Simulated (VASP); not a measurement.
# MoSe2 (P6_3/mmc) in VASP: elastic constants with LDA

Aim: the elastic constants of MoSe2 with LDA.

All numbers are computed with VASP 6.6.1; they aren't measurements. Logs are shortened: lines on timing, memory, paths and dates and some standing lists are left out, and cuts for length are marked.

## (1) The cell of the first run

Symmetry: P6_3/mmc, No. 194, hexagonal system. The conventional cell has a = 3.248 Å, b = 3.248 Å, c = 12.740 Å, α = 90.00°, β = 90.00°, γ = 120.00°. Mo (site symmetry -6m2) has 6 Se at 2.50 Å and 6 Mo at 3.25 Å within 3.3 Å. Within 3.4 Å of Se (site symmetry 3m) lie 3 Mo at 2.50 Å and 7 Se at 3.25 to 3.31 Å.

## (2) Elastic constants, LDA

The input, INCAR:

```
SYSTEM = MoSe2
  ALGO = Normal
  EDIFF = 1E-8
  ENCUT = 500
  GGA = CA
  GGA_COMPAT = .False.
  IBRION = 6
  ISIF = 3
  ISMEAR = 0
  LASPH = .True.
  LCHARG = .True.
  LREAL = .False.
  LWAVE = .False.
  NBANDS = 35
  NELM = 120
  NFREE = 2
  NSW = 1
  POTIM = 0.015
  PREC = Accurate
  SIGMA = 0.01
```

The input, KPOINTS:

```
k-points
0
Gamma
  6 6 2
  0 0 0
```

The input, POSCAR:

```
MoSe2
1.0
    3.2484431262      0.0000000000      0.0000000000
   -1.6242215631      2.8132342700      0.0000000000
    0.0000000000      0.0000000000     12.7404402685
Mo Se
2 4
Direct
    0.3333333333      0.6666666667      0.2500000000
    0.6666666667      0.3333333333      0.7500000000
    0.3333333333      0.6666666667      0.6199098049
    0.6666666667      0.3333333333      0.1199098049
    0.3333333333      0.6666666667      0.8800901951
    0.6666666667      0.3333333333      0.3800901951
```

Potentials or basis: VASP PAW LDA potentials, release 64 (Mo_sv, Se).

Started as:

```console
> cat potpaw_LDA.64/Mo_sv/POTCAR potpaw_LDA.64/Se/POTCAR > POTCAR
> mpirun -np 1 vasp_std > vasp.out
```

OUTCAR:

```text
SYSTEM = MoSe2
   EDIFF = 1E-8
   ENCUT = 500
   GGA = CA
   IBRION = 6
   ISIF = 3
   ISMEAR = 0
   LASPH = .True.
   LREAL = .False.
   NELM = 120
   NFREE = 2
   NSW = 1
   POTIM = 0.015
   PREC = Accurate

 ion  position               nearest neighbor table
   1  0.333  0.667  0.250-   4 2.50   6 2.50   4 2.50   6 2.50   4 2.50   6 2.50
   2  0.667  0.333  0.750-   3 2.50   5 2.50   3 2.50   5 2.50   3 2.50   5 2.50
   3  0.333  0.667  0.620-   2 2.50   2 2.50   2 2.50
   4  0.667  0.333  0.120-   1 2.50   1 2.50   1 2.50
   5  0.333  0.667  0.880-   2 2.50   2 2.50   2 2.50
   6  0.667  0.333  0.380-   1 2.50   1 2.50   1 2.50

  LATTYP: Found a hexagonal cell.
 ALAT       =     3.2484431262
 C/A-ratio  =     3.9220142615

  Lattice vectors:

 A1 = (   3.2484431262,   0.0000000000,   0.0000000000)
 A2 = (  -1.6242215631,   2.8132342700,   0.0000000000)
 A3 = (   0.0000000000,   0.0000000000,  12.7404402685)

Analysis of symmetry for initial positions (statically):
=====================================================================
 Subroutine PRICEL returns:
 Original cell was already a primitive cell.

 Routine SETGRP: Setting up the symmetry group for a
 hexagonal supercell.

 Subroutine GETGRP returns: Found 24 space group operations
 (whereof 12 operations were pure point group operations)
 out of a pool of 24 trial point group operations.

The static configuration has the point symmetry D_3d.
 The point group associated with its full space group is D_6h.

Analysis of symmetry for dynamics (positions and initial velocities):
=====================================================================
 Subroutine PRICEL returns:
 Original cell was already a primitive cell.

 Routine SETGRP: Setting up the symmetry group for a
 hexagonal supercell.

 Subroutine GETGRP returns: Found 24 space group operations
 (whereof 12 operations were pure point group operations)
 out of a pool of 24 trial point group operations.

The dynamic configuration has the point symmetry D_3d.
 The point group associated with its full space group is D_6h.

 Subroutine INISYM returns: Found 24 space group operations
 (whereof 12 operations are pure point group operations),
 and found     1 'primitive' translations

----------------------------------------------------------------------------------------

                                     Primitive cell

  volume of cell :     116.4302

  direct lattice vectors                    reciprocal lattice vectors
     3.248443126  0.000000000  0.000000000     0.307839775  0.177731377  0.000000000
    -1.624221563  2.813234270  0.000000000     0.000000000  0.355462754  0.000000000
     0.000000000  0.000000000 12.740440269     0.000000000  0.000000000  0.078490223

  length of vectors
     3.248443126  3.248443126 12.740440269     0.355462754  0.355462754  0.078490223

  position of ions in fractional coordinates (direct lattice)
     0.333333333  0.666666667  0.250000000
     0.666666667  0.333333333  0.750000000
     0.333333333  0.666666667  0.619909805
     0.666666667  0.333333333  0.119909805
     0.333333333  0.666666667  0.880090195
     0.666666667  0.333333333  0.380090195

  ion indices of the primitive-cell ions
   primitive index   ion index
                 1           1
                 2           2
                 3           3
                 4           4
[... 96 lines left out ...]
 Gauss-broadening in eV      SIGMA  =   0.01
  energy-cutoff  :      500.00
  volume of cell :      116.43
 maximum number of plane-waves:      2988
 NGX is ok and might be reduce to    24
   NGX = 11   NGY = 11   NGZ = 47

--------------------------------------- Ionic step        1  -------------------------------------------

 number of electron      51.9999991 magnetization

 Free energy of the ion-electron system (eV)
  ---------------------------------------------------
  ext. energy  EPLUGINS =         0.00000000
  ---------------------------------------------------
  free energy    TOTEN  =       -45.26896157 eV

  energy without entropy =      -45.26896157  energy(sigma->0) =      -45.26896157

------------------------ aborting loop because EDIFF is reached ----------------------------------------

  FORCE on cell =-STRESS in cart. coord.  units (eV):
  Direction    XX          YY          ZZ          XY          YZ          ZX
  --------------------------------------------------------------------------------------
  -------------------------------------------------------------------------------------
  Total        0.3642428      0.3642428      0.4805131      0.0000000      0.0000000     -0.0000000
  in kB        5.0122878      5.0122878      6.6122641      0.0000000      0.0000000     -0.0000000
  external PRESSURE =       5.5456133 kB  Pullay stress =       0.0000000 kB
[... 101 lines left out ...]
  FREE ENERGIE OF THE ION-ELECTRON SYSTEM (eV)
  ---------------------------------------------------
  free  energy   TOTEN  =       -45.2432417907 eV

  energy  without entropy=      -45.2432417907  energy(sigma->0) =      -45.24324179

[... ionic steps 4 to 18 ...]

--------------------------------------- Ionic step       19  -------------------------------------------

 number of electron      51.9999992 magnetization

------------------------ aborting loop because EDIFF is reached ----------------------------------------
[... 75 lines left out ...]
--------------------------------------- Ionic step       21  -------------------------------------------

 number of electron      51.9999992 magnetization

 Free energy of the ion-electron system (eV)
  ---------------------------------------------------
  ext. energy  EPLUGINS =         0.00000000
  ---------------------------------------------------
  free energy    TOTEN  =       -45.26836239 eV

  energy without entropy =      -45.26836239  energy(sigma->0) =      -45.26836239

 E-fermi :   6.9866     XC(G=0): -11.1489

 val. band max:        6.9119444364   @ k =   0.0000   0.0000   0.0000
 cond. band min:       7.6595838734   @ k =   0.1667   0.1667   0.0000
 fundamental gap:      0.7476394370
 Fermi energy:         6.9865788425

 k-point     1 :       0.0000    0.0000    0.0000
  band No.  band energies     occupation
      1     -53.9135      2.00000
      2     -53.9073      2.00000
      3     -28.3104      2.00000
      4     -28.3020      2.00000
      5     -28.0662      2.00000
      6     -28.0662      2.00000
[... 554 lines left out ...]
  FREE ENERGIE OF THE ION-ELECTRON SYSTEM (eV)
  ---------------------------------------------------
  free  energy   TOTEN  =       -45.2683623934 eV

  energy  without entropy=      -45.2683623934  energy(sigma->0) =      -45.26836239

 INTERNAL STRAIN TENSORS FROM STRAINED CELLS
 ============================================

 INTERNAL STRAIN TENSOR FOR ION    1 for displacements in x,y,z  (eV/Angst):
          X           Y           Z          XY          YZ          ZX
  --------------------------------------------------------------------------------
  x    -0.00000     0.00000    -0.00000    -7.30379     0.00000    -0.00000
  y    -7.31152     7.31904    -0.00000    -0.00011    -0.00008     0.00002
  z     0.00000     0.00000     0.00000     0.00000    -0.00056     0.00000

 INTERNAL STRAIN TENSORS FROM DISPLACED ATOMS
 ============================================

 INTERNAL STRAIN TENSOR FOR ION    1 for displacements in x,y,z  (eV/Angst):
          X           Y           Z          XY          YZ          ZX
  --------------------------------------------------------------------------------
  x     0.00000     0.00000     0.00000    -7.29883     0.00000     0.00000
  y    -7.29883     7.29883    -0.00000     0.00000     0.00000     0.00000
  z     0.00000     0.00000     0.00000    -0.00000     0.00000    -0.00000

 INTERNAL STRAIN TENSOR FOR ION    6 for displacements in x,y,z  (eV/Angst):
          X           Y           Z          XY          YZ          ZX
  --------------------------------------------------------------------------------
  x    -0.00000    -0.00000     0.00000     3.74664     0.00000   -13.35766
  y     3.74664    -3.74664    -0.00000     0.00000   -13.35766     0.00000
  z   -10.17444   -10.17444   -27.36761     0.00000     0.00000     0.00000

 Eigenvectors and eigenvalues of the dynamical matrix
 ----------------------------------------------------

   1 f  =   10.747011 THz    67.525462 2PiTHz  358.481702 cm-1    44.446046 meV
             X         Y         Z           dx          dy          dz
     -0.000000  1.875490  3.185110     0.000000    0.000000   -0.557348
      1.624222  0.937745  9.555330    -0.000000   -0.000000    0.557348
     -0.000000  1.875490  7.897924     0.000000    0.000000   -0.307704
      1.624222  0.937745  1.527704    -0.000000   -0.000000    0.307704
     -0.000000  1.875490 11.212737     0.000000    0.000000   -0.307704
      1.624222  0.937745  4.842516    -0.000000   -0.000000    0.307704
[... 145 lines left out ...]
  18 f/i=    0.001122 THz     0.007048 2PiTHz    0.037416 cm-1     0.004639 meV
             X         Y         Z           dx          dy          dz
     -0.000000  1.875490  3.185110    -0.000000    0.000000   -0.434639
      1.624222  0.937745  9.555330    -0.000000    0.000000   -0.434639
     -0.000000  1.875490  7.897924    -0.000000    0.000000   -0.394391
      1.624222  0.937745  1.527704    -0.000000    0.000000   -0.394391
     -0.000000  1.875490 11.212737    -0.000000    0.000000   -0.394391
      1.624222  0.937745  4.842516    -0.000000    0.000000   -0.394391

--------------------------------------------------------------------------------------------------------

 ELASTIC MODULI CONTR FROM IONIC RELAXATION (kBar)
 Direction    XX          YY          ZZ          XY          YZ          ZX
 --------------------------------------------------------------------------------
 XX        -401.8755   -235.9685   -857.8494     -0.0000      0.0000     -0.0000
 YY        -235.9685   -401.8755   -857.8494      0.0000     -0.0000     -0.0000
 ZZ        -857.8494   -857.8494  -2307.4780      0.0000     -0.0000     -0.0000
 XY          -0.0000      0.0000      0.0000    -82.9535      0.0000      0.0000
 YZ          -0.0000     -0.0000     -0.0000      0.0000  -1146.9062      0.0000
 ZX          -0.0000     -0.0000     -0.0000      0.0000      0.0000  -1146.9061
 --------------------------------------------------------------------------------

 TOTAL ELASTIC MODULI (kBar)
 Direction    XX          YY          ZZ          XY          YZ          ZX
 --------------------------------------------------------------------------------
 XX        1973.9101    458.8116    136.8880     -0.0000      0.0000     -0.0000
 YY         458.8116   1973.9101    136.8880      0.0000     -0.0000     -0.0000
 ZZ         136.8880    136.8880    539.6708      0.0000     -0.0000     -0.0000
 XY          -0.0000      0.0000      0.0000    757.5492      0.0000      0.0000
 YZ          -0.0000     -0.0000     -0.0000      0.0000    205.8204      0.0000
 ZX          -0.0000     -0.0000     -0.0000      0.0000      0.0000    205.8205
 --------------------------------------------------------------------------------
```

Wall time 32 min (1 thread of Oxide Virtual Turin-like, shared host); peak memory 0.34 GiB.

What came out:

```yaml
Voigt_bulk_modulus: 67 GPa
Highest_phonon_frequency_at_Γ_LO-TO_splitting_left_out: 358 cm⁻¹
```

Phonon frequencies in cm⁻¹ (negative: imaginary):
```csv
q point,frequencies
"(0.000, 0.000, 0.000)",0 0 0 29 29 45 170 170 172 172 245 248 290 290 290 290 355 358
```

Elastic tensor in Voigt notation (GPa, in the Cartesian axes of the cell as first typed):
```
198  46  14   0   0   0
 46 198  14   0   0   0
 14  14  55   0   0   0
  0   0   0  21   0   0
  0   0   0   0  21   0
  0   0   0   0   0  76
```

Clamped-ion elastic tensor (GPa):
```
238  70 100   0   0   0
 70 238 100   0   0   0
100 100 285   0   0   0
  0   0   0 135   0   0
  0   0   0   0 135   0
  0   0   0   0   0  84
```

Note on the elastic constants: the cell is under a pressure of 0.55 GPa, the mean of the first three numbers on the first "in kB" line of OUTCAR. VASP's IBRION = 6 tables leave the pressure out of the nine constants of the upper-left block (C11, C12, …, C33). This is a convention, and it matters only for a stressed cell: the moduli and the test of stability need the slopes of stress against strain, which include it. So 0.55 GPa was added to those nine, and the others, such as C44, are unchanged. That makes C11 198 GPa in place of 197, and the Voigt bulk modulus 67 GPa in place of 66. The table in the OUTCAR excerpt is as VASP printed it.

Caveat: the k points lie up to 0.37 Å⁻¹ apart.
